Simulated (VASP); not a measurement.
# Rb in VASP: single point with PBE

Aim: the single point of Rb with PBE.

All numbers are computed with VASP 6.6.1; they aren't measurements. Logs are shortened: lines on timing, memory, paths and dates and some standing lists are left out, and cuts for length are marked.

### Step 1. The cell of the first run

The cell holds a sublattice, 2 atoms: a = 5.769 Å, b = 5.769 Å, c = 7.478 Å, α = 101.49°, β = 101.49°, γ = 118.93°.

### Step 2. Single point, PBE

INCAR reads:

```
SYSTEM = Rb
ALGO     = Normal         ! electronic algorithm
EDIFF    = 1E-6           ! SCF threshold, eV
ENCUT    = 400            ! plane-wave cutoff, eV
GGA      = PE             ! functional
GGA_COMPAT= .FALSE.      
ISIF     = 2              ! what is computed and relaxed
ISMEAR   = 0              ! smearing method
LASPH    = .TRUE.         ! aspherical terms in the spheres
LCHARG   = .FALSE.        ! write CHGCAR
LREAL    = .FALSE.        ! projectors in reciprocal space
LWAVE    = .FALSE.        ! write WAVECAR
NBANDS   = 16             ! bands
NELM     = 120            ! most SCF steps
PREC     = Accurate       ! precision mode
SIGMA    = 0.1            ! smearing width, eV
```

KPOINTS reads:

```
k-points
0
G
  6 6 6
  0 0 0
```

POSCAR reads:

```
Rb
1.0
    2.9310772300      4.9685429900      0.0000000000
    2.9310772300     -4.9685429900      0.0000000000
   -2.9310772300      0.0000000000     -6.8792383900
Rb
2
Direct
    0.3378647900      0.3378647900      0.6757295800
    0.6621352100      0.6621352100      0.3242704200
```

Potentials or basis: VASP PAW PBE potentials, release 64 (Rb_sv).

Command:

```console
cat potpaw_PBE.64/Rb_sv/POTCAR > POTCAR
mpirun -np 1 vasp_std > vasp.out
```

OUTCAR:

```text
SYSTEM = Rb
   EDIFF = 1E-6
   ENCUT = 400
   GGA = PE
   ISIF = 2
   ISMEAR = 0
   LASPH = .TRUE.
   LREAL = .FALSE.
   NELM = 120
   PREC = Accurate

 ion  position               nearest neighbor table
   1  0.338  0.338  0.676-   2 3.80   2 3.80   2 4.46   2 5.53   2 5.53
   2  0.662  0.662  0.324-   1 3.80   1 3.80   1 4.46   1 5.53   1 5.53

  LATTYP: Found a face centered orthorhombic cell.
 ALAT       =     5.8621544600
 B/A-ratio  =     1.6951252390
 C/A-ratio  =     2.3470000448

  Lattice vectors:

 A1 = (   0.0000000000,  -4.9685429900,  -6.8792383900)
 A2 = (   2.9310772300,   0.0000000000,  -6.8792383900)
 A3 = (   2.9310772300,  -4.9685429900,   0.0000000000)

Analysis of symmetry for initial positions (statically):
=====================================================================
 Subroutine PRICEL returns:
 Original cell was already a primitive cell.

 Routine SETGRP: Setting up the symmetry group for a
 face centered orthorhombic supercell.

 Subroutine GETGRP returns: Found  8 space group operations
 (whereof  8 operations were pure point group operations)
 out of a pool of  8 trial point group operations.

The static configuration has the point symmetry D_2h.

Analysis of symmetry for dynamics (positions and initial velocities):
=====================================================================
 Subroutine PRICEL returns:
 Original cell was already a primitive cell.

 Routine SETGRP: Setting up the symmetry group for a
 face centered orthorhombic supercell.

 Subroutine GETGRP returns: Found  8 space group operations
 (whereof  8 operations were pure point group operations)
 out of a pool of  8 trial point group operations.

The dynamic configuration has the point symmetry D_2h.

 Subroutine INISYM returns: Found  8 space group operations
 (whereof  8 operations are pure point group operations),
 and found     1 'primitive' translations

----------------------------------------------------------------------------------------

                                     Primitive cell

  volume of cell :     200.3672

  direct lattice vectors                    reciprocal lattice vectors
     2.931077230  4.968542990  0.000000000     0.170585747  0.100633123 -0.072682464
     2.931077230 -4.968542990  0.000000000     0.170585747 -0.100633123 -0.072682464
    -2.931077230  0.000000000 -6.879238390     0.000000000  0.000000000 -0.145364929

  length of vectors
     5.768676900  5.768676900  7.477642313     0.210972186  0.210972186  0.145364929

  position of ions in fractional coordinates (direct lattice)
     0.337864790  0.337864790  0.675729580
     0.662135210  0.662135210  0.324270420

  ion indices of the primitive-cell ions
   primitive index   ion index
                 1           1
                 2           2

----------------------------------------------------------------------------------------

 KPOINTS: k-points

Automatic generation of k-mesh.
 Grid dimensions read from file:
 generate k-points for:    6    6    6

 Generating k-lattice:

  Cartesian coordinates                     Fractional coordinates (reciprocal lattice)
     0.028430958  0.016772187 -0.012113744     0.166666667  0.000000000  0.000000000
     0.028430958 -0.016772187 -0.012113744     0.000000000  0.166666667  0.000000000
     0.000000000  0.000000000 -0.024227488     0.000000000  0.000000000  0.166666667

  Length of vectors
     0.035162031  0.035162031  0.024227488

  Shift w.r.t. Gamma in fractional coordinates (k-lattice)
     0.000000000  0.000000000  0.000000000

 Subroutine IBZKPT returns following result:
 ===========================================

 Found     46 irreducible k-points:

 Following reciprocal coordinates:
            Coordinates               Weight
  0.000000  0.000000  0.000000      1.000000
  0.166667  0.000000  0.000000      8.000000
  0.333333  0.000000  0.000000      8.000000
  0.500000 -0.000000  0.000000      4.000000
  0.166667  0.166667  0.000000      4.000000
  0.333333  0.166667  0.000000      8.000000
[... 16 lines left out ...]
  0.333333  0.333333  0.166667      2.000000
 -0.333333  0.333333  0.166667      4.000000
 [... further k-points ...]
   k-points           NKPTS =     46   k-points in BZ     NKDIM =     46   number of bands    NBANDS=     16
   number of dos      NEDOS =    301   number of ions     NIONS =      2
   total plane-waves  NPLWV =  80000
   dimension x,y,z NGX =    40 NGY =   40 NGZ =   50
   dimension x,y,z NGXF=    80 NGYF=   80 NGZF=  100
   ions per type =               2
   NGX,Y,Z   is equivalent  to a cutoff of  11.53, 11.53, 11.12 a.u.
   NGXF,Y,Z  is equivalent  to a cutoff of  23.05, 23.05, 22.23 a.u.
 SYSTEM =  Rb
   PREC   = accura    normal or accurate (medium, high low for compatibility)
   ISTART =      0    job   : 0-new  1-cont  2-samecut
   ICHARG =      2    charge: 1-file 2-atom 10-const
   ISPIN  =      1    spin polarized calculation?
   LNONCOLLINEAR =      F non collinear calculations
   LSORBIT =      F    spin-orbit coupling
   LASPH  =      T    aspherical Exc in radial PAW
   ENCUT  =  400.0 eV  29.40 Ry    5.42 a.u.   9.41  9.41 12.19*2*pi/ulx,y,z
   NELM   =    120;   NELMIN=  2; NELMDL= -5     # of ELM steps
   EDIFF  = 0.1E-05   stopping-criterion for ELM
   LREAL  =      F    real-space projection
   EDIFFG = 0.1E-04   stopping-criterion for IOM
   NSW    =      0    number of steps for IOM
   IBRION =     -1    ionic relax: 0-MD 1-quasi-New 2-CG
   NFREE  =      0    steps in history (QN), initial steepest desc. (CG)
   ISIF   =      2    stress and relaxation
   ISYM   =      2    0-nonsym 1-usesym 2-fastsym
   POTIM  = 0.5000    time-step for ionic-motion
   TEBEG  =    0.0;   TEEND  =   0.0 temperature during run
   PSTRESS=    0.0 pullay stress
   NELECT =      18.0000    total number of electrons
   NUPDOWN=      -1.0000    fix difference up-down
   EMIN   =  10.00;   EMAX   =-10.00  energy-range for DOS
   EFERMI =   0.00;   METHOD = LEGACY
   ISMEAR =     0;   SIGMA  =   0.10  broadening in eV -4-tet -1-fermi 0-gaus
   EFERMI_NEDOS =   21; number of points for ismear=-14 and -15
   IALGO  =     38    algorithm
   IMIX   =      4    mixing-type and parameters
     AMIX     =   0.40;   BMIX     =  1.00
     AMIX_MAG =   1.60;   BMIX_MAG =  1.00
  volume/ion in A,a.u.               =     100.18       676.07
  Fermi-wavevector in a.u.,A,eV,Ry     =   0.733202  1.385550  7.314284  0.537585
  Thomas-Fermi vector in A             =   1.825852
   LORBIT       =      0    0 simple, 1 ext, 2 COOP (PROOUT), +10 PAW based schemes
   GGA     = PE    functional components
   LHFCALC =     F    Hartree Fock is set to
   AEXX    =    0.0000 exact exchange contribution
   IVDW    =     0    specifies the selected vdW correction
   LEPSILON=     F    determine dielectric tensor
   LRPA    =     F    only Hartree local field effects (RPA)
 non-spin polarized calculation
 Gauss-broadening in eV      SIGMA  =   0.10
  energy-cutoff  :      400.00
  volume of cell :      200.37
 maximum number of plane-waves:      3674
 NGX is ok and might be reduce to    40
   NGX = 19   NGY = 19   NGZ = 25

 number of electron      18.0000001 magnetization

 Free energy of the ion-electron system (eV)
  ---------------------------------------------------
  ext. energy  EPLUGINS =         0.00000000
  ---------------------------------------------------
  free energy    TOTEN  =        -1.38399809 eV

  energy without entropy =       -1.37394703  energy(sigma->0) =       -1.37897256

 E-fermi :  -0.1410     XC(G=0):  -5.1894

 val. band max:       -0.1462600588   @ k =  -0.1667   0.3333   0.3333
 cond. band min:      -0.1339470363   @ k =  -0.3333   0.5000   0.3333
 fundamental gap:      0.0123130225
 Fermi energy:        -0.1409766822

 k-point     1 :       0.0000    0.0000    0.0000
  band No.  band energies     occupation
      1     -29.4416      2.00000
      2     -29.3904      2.00000
      3     -13.6906      2.00000
      4     -13.6785      2.00000
      5     -13.4779      2.00000
      6     -13.4058      2.00000
[... 8 lines left out ...]
     15       3.2021      0.00000
     16       3.4232      0.00000

 k-point     2 :       0.1667    0.0000    0.0000
  band No.  band energies     occupation
      1     -29.4381      2.00000
      2     -29.3937      2.00000
      3     -13.6986      2.00000
      4     -13.6831      2.00000
      5     -13.4750      2.00000
      6     -13.4125      2.00000
[... 8 lines left out ...]
     15       3.0353      0.00000
     16       3.1031      0.00000

 k-point     3 :       0.3333    0.0000    0.0000
  band No.  band energies     occupation
      1     -29.4287      2.00000
      2     -29.4029      2.00000
      3     -13.7163      2.00000
      4     -13.6895      2.00000
      5     -13.4658      2.00000
      6     -13.4289      2.00000
[... 8 lines left out ...]
     15       2.7659      0.00000
     16       2.9695      0.00000

 k-point     4 :       0.5000   -0.0000    0.0000
  band No.  band energies     occupation
      1     -29.4174      2.00000
      2     -29.4141      2.00000
      3     -13.7246      2.00000
      4     -13.6927      2.00000
      5     -13.4532      2.00000
      6     -13.4450      2.00000
[... 8 lines left out ...]
     15       2.8966      0.00000
     16       2.9986      0.00000

 k-point     5 :       0.1667    0.1667    0.0000
  band No.  band energies     occupation
      1     -29.4288      2.00000
      2     -29.4029      2.00000
      3     -13.7159      2.00000
      4     -13.6894      2.00000
      5     -13.4602      2.00000
      6     -13.4307      2.00000
[... 8 lines left out ...]
     15       2.7205      0.00000
     16       2.9628      0.00000

 k-point     6 :       0.3333    0.1667    0.0000
  band No.  band energies     occupation
      1     -29.4175      2.00000
      2     -29.4141      2.00000
      3     -13.7245      2.00000
      4     -13.6926      2.00000
      5     -13.4569      2.00000
      6     -13.4416      2.00000
[... 8 lines left out ...]
     15       2.8954      0.00000
     16       3.2116      0.00000
[... 267 lines left out ...]
 k-point    21 :       0.5000    0.1667    0.1667
  band No.  band energies     occupation
      1     -29.4292      2.00000
      2     -29.4023      2.00000
      3     -13.7091      2.00000
      4     -13.7026      2.00000
      5     -13.4791      2.00000
      6     -13.4237      2.00000
[... 8 lines left out ...]
     15       2.8443      0.00000
     16       2.9038      0.00000

 k-point    22 :      -0.1667    0.1667    0.1667
  band No.  band energies     occupation
      1     -29.4406      2.00000
      2     -29.3912      2.00000
      3     -13.6939      2.00000
      4     -13.6634      2.00000
      5     -13.4839      2.00000
      6     -13.4157      2.00000
[... 8 lines left out ...]
     15       2.9471      0.00000
     16       3.0206      0.00000

 k-point    23 :       0.3333    0.3333    0.1667
  band No.  band energies     occupation
      1     -29.4291      2.00000
      2     -29.4023      2.00000
      3     -13.7085      2.00000
      4     -13.7034      2.00000
      5     -13.4849      2.00000
      6     -13.4220      2.00000
[... 8 lines left out ...]
     15       2.4773      0.00000
     16       2.8651      0.00000

 k-point    24 :      -0.3333    0.3333    0.1667
  band No.  band energies     occupation
      1     -29.4403      2.00000
      2     -29.3912      2.00000
      3     -13.6968      2.00000
      4     -13.6613      2.00000
      5     -13.4994      2.00000
      6     -13.4160      2.00000
[... 8 lines left out ...]
     15       2.8260      0.00000
     16       2.8285      0.00000

 [... further k-points ...]

------------------------ aborting loop because EDIFF is reached ----------------------------------------

  FORCE on cell =-STRESS in cart. coord.  units (eV):
  Direction    XX          YY          ZZ          XY          YZ          ZX
  --------------------------------------------------------------------------------------
  -------------------------------------------------------------------------------------
  Total        1.0637924     -0.9043715      1.2070914      0.0000000      0.0000000      0.0000000
  in kB        8.5063024     -7.2315397      9.6521501      0.0000000      0.0000000      0.0000000
  external PRESSURE =       3.6423043 kB  Pullay stress =       0.0000000 kB

 VOLUME and BASIS-vectors are now :
 -----------------------------------------------------------------------------
  energy-cutoff  :      400.00
  volume of cell :      200.37
      direct lattice vectors                 reciprocal lattice vectors
     2.931077230  4.968542990  0.000000000     0.170585747  0.100633123 -0.072682464
     2.931077230 -4.968542990  0.000000000     0.170585747 -0.100633123 -0.072682464
    -2.931077230  0.000000000 -6.879238390     0.000000000  0.000000000 -0.145364929

 POSITION                                       TOTAL-FORCE (eV/Angst)
 -----------------------------------------------------------------------------------
     -0.00000      0.00000     -4.64850         0.000000      0.000000     -0.441457
      2.93108      0.00000     -2.23073        -0.000000      0.000000      0.441457
 -----------------------------------------------------------------------------------
    total drift:                                0.000000      0.000000      0.000000

  FREE ENERGIE OF THE ION-ELECTRON SYSTEM (eV)
  ---------------------------------------------------
  free  energy   TOTEN  =        -1.3839980887 eV

  energy  without entropy=       -1.3739470324  energy(sigma->0) =       -1.37897256
```

Wall time 65 s (1 thread of Intel Xeon Platinum 8488C (Sapphire Rapids), shared host); peak memory 0.28 GiB.

Results:

* Free energy: -1.3840 eV
* Pressure: 0.4 GPa
* Largest force: 0.441 eV/Å
* Band gap on the k mesh: zero (bands 9 and 10 overlap by 1.01 eV)

Forces on the atoms (eV/Å):
```
Rb   0.000  0.000 -0.441
Rb   0.000  0.000  0.441
```
